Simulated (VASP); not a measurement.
Set up this calculation in VASP 6.6.1, as the native input.

| Quantity | Value |
| --- | --- |
| Task | relaxation of cell and atoms |
| Functional | PBE |
| Potentials or basis | VASP PAW PBE potentials, release 64 (Cu, O) |
| Cutoff | 600 eV |
| k mesh | 14 × 14 × 8 |
| Occupations | gaussian, width 0.1 eV |
| Spin | no spin polarisation |
| Dipole correction | no |
| Further INCAR settings | ALGO = Fast; EDIFF = 1e-06; IBRION = 2; EDIFFG = -0.01; NSW = 80; ISIF = 3 |

The structure of CuO lies in POSCAR:

```
CuO
1.0
    1.9909680000     -2.1535500000      0.0000000000
    1.9909680000      2.1535500000      0.0000000000
    0.0000000000      0.0000000000      5.1559280000
Cu O
2 2
Direct
    0.0000000000      0.5000000000      0.0000000000
    0.5000000000      0.0000000000      0.5000000000
    0.5000000000      0.5000000000      0.2500000000
    0.5000000000      0.5000000000      0.7500000000
```

The input as run:

INCAR

```
SYSTEM = CuO
PREC     = Accurate       ! precision mode
ENCUT    = 600            ! plane-wave cutoff, eV
EDIFF    = 1E-6           ! SCF threshold, eV
ISMEAR   = 0              ! smearing method
SIGMA    = 0.1            ! smearing width, eV
LREAL    = .False.        ! projectors in reciprocal space
LASPH    = .True.         ! aspherical terms in the spheres
NELM     = 60             ! most SCF steps
ALGO     = Fast           ! electronic algorithm
ISIF     = 3              ! what is computed and relaxed
LWAVE    = .False.        ! write WAVECAR
LCHARG   = .False.        ! write CHGCAR
GGA      = PE             ! functional
IBRION   = 2              ! ionic algorithm
NSW      = 80             ! ionic steps
EDIFFG   = -0.01          ! ionic threshold
```

KPOINTS

```
regular mesh
0
Gamma
  14 14 8
  0 0 0
```

Potentials or basis: VASP PAW PBE potentials, release 64 (Cu, O).

Run with:

```bash
$ cat potpaw_PBE.64/Cu/POTCAR potpaw_PBE.64/O/POTCAR > POTCAR
$ mpirun -np 1 vasp_std > vasp.out
```

Results of the run:

```yaml
Relaxed_volume: 11.24 Å³/atom
Relaxed_cell: a = 2.952 Å, b = 2.952 Å, c = 5.160 Å, α = 90.00°, β = 90.00°, γ = 90.01°
Space_group_after_relaxing_to_0.1_Å: P4_2/mmc (No. 131)
Energy_gained_by_relaxing: 2.6 meV/atom
Ionic_steps: 20
Pressure_after_relaxing: 0.1 GPa
Band_gap_on_the_k_mesh: zero (bands 17 and 18 overlap by 1.18 eV)
```

Caveat: semilocal functionals often make such compounds metallic where correlation or magnetic order opens a gap, which also shifts bond lengths.

Run time: 73 min on 1 thread of Oxide Virtual Turin-like Processor, on a shared host, peak memory 0.37 GiB.
